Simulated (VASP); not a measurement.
Write the native input for VASP 6.6.1 that does the following.

* Task: single point
* Functional: PBEsol
* Potentials or basis: VASP PAW PBE potentials, release 64 (Ta_sv_GW, N)
* Cutoff: 700 eV
* k mesh: 16 × 16 × 16
* Occupations: gaussian, width 0.1 eV
* Spin: no spin polarisation
* Dipole correction: no
* Further INCAR settings: ALGO = Normal; EDIFF = 1e-06; NBANDS = 16

The structure of TaN lies in POSCAR:

```
TaN
1.0
    0.0000000000      2.1874109039      2.1874109039
    2.1874109039      0.0000000000      2.1874109039
    2.1874109039      2.1874109039      0.0000000000
Ta N
1 1
Direct
    0.0000000000      0.0000000000      0.0000000000
    0.5000000000      0.5000000000      0.5000000000
```

The input as run:

INCAR

```
SYSTEM = TaN
PREC = Accurate
ENCUT = 700
EDIFF = 1E-6
ISMEAR = 0
SIGMA = 0.1
LREAL = .False.
LASPH = .True.
NELM = 120
ALGO = Normal
ISIF = 2
LWAVE = .False.
LCHARG = .False.
GGA = PS
NBANDS = 16
GGA_COMPAT = .False.
```

KPOINTS

```
regular mesh
0
Gamma
  16 16 16
  0 0 0
```

Potentials or basis: VASP PAW PBE potentials, release 64 (Ta_sv_GW, N).

Launch:

```sh
$ cat potpaw_PBE.64/Ta_sv_GW/POTCAR potpaw_PBE.64/N/POTCAR > POTCAR
$ mpirun -np 1 vasp_std > vasp.out
```

It gave:

```
Pressure               : 0.2 GPa
Band gap on the k mesh : zero (bands 9 and 10 overlap by 4.13 eV)
```

Caveat: the PAW data sets were made with another functional, which shifts forces and pressure a little; spin-orbit coupling is left out, which moves the levels of the heavy elements.

It took 88 s on 1 thread of AMD EPYC 7R13 Processor (Zen 3), with other jobs on the host, peak memory 0.2 GiB.
